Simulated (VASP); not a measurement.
Here is a VASP 6.6.1 calculation.

File INCAR:

```
PREC = Accurate
ENCUT = 600
EDIFF = 1E-6
ISMEAR = 0
SIGMA = 0.02
LREAL = F
LASPH = T
NELM = 120
ALGO = Normal
ISIF = 2
LWAVE = F
LCHARG = F
GGA = PE
NBANDS = 33
GGA_COMPAT = F
```

Contents of KPOINTS:

```
Automatic mesh
0
Gamma
  10 10 10
```

File POSCAR:

```
TiO2
1.0
   -1.8996313936      1.8996313936      4.8490048110
    1.8996313936     -1.8996313936      4.8490048110
    1.8996313936      1.8996313936     -4.8490048110
Ti O
2 4
Direct
    0.0000000000      0.0000000000      0.0000000000
    0.7500000000      0.2500000000      0.5000000000
    0.2064983174      0.2064983174      0.0000000000
    0.9564983174      0.4564983174      0.5000000000
    0.5435016826      0.0435016826      0.5000000000
    0.7935016826      0.7935016826      0.0000000000
```

Potentials or basis: VASP PAW PBE potentials, release 64 (Ti_sv, O).

Run with:

```bash
$ cat potpaw_PBE.64/Ti_sv/POTCAR potpaw_PBE.64/O/POTCAR > POTCAR
$ mpirun -np 1 vasp_std > vasp.out
```

Q: What does it give for the band gap on the k mesh?

A: 2.11 eV (least direct gap 2.41 eV).

Q: What does it give for the largest force?

A: 0.016 eV/Å.

Q: Estimate the pressure.

A: 0.4 GPa.

Stress tensor (GPa, compression positive):
```
0.41 0.00 0.00
0.00 0.41 0.00
0.00 0.00 0.49
```

A k mesh can miss the band edges.

The PBE single point behind this (6 atoms in its input) took 12 min on one MPI rank of virtual AMD Turin. The host was shared with other jobs.
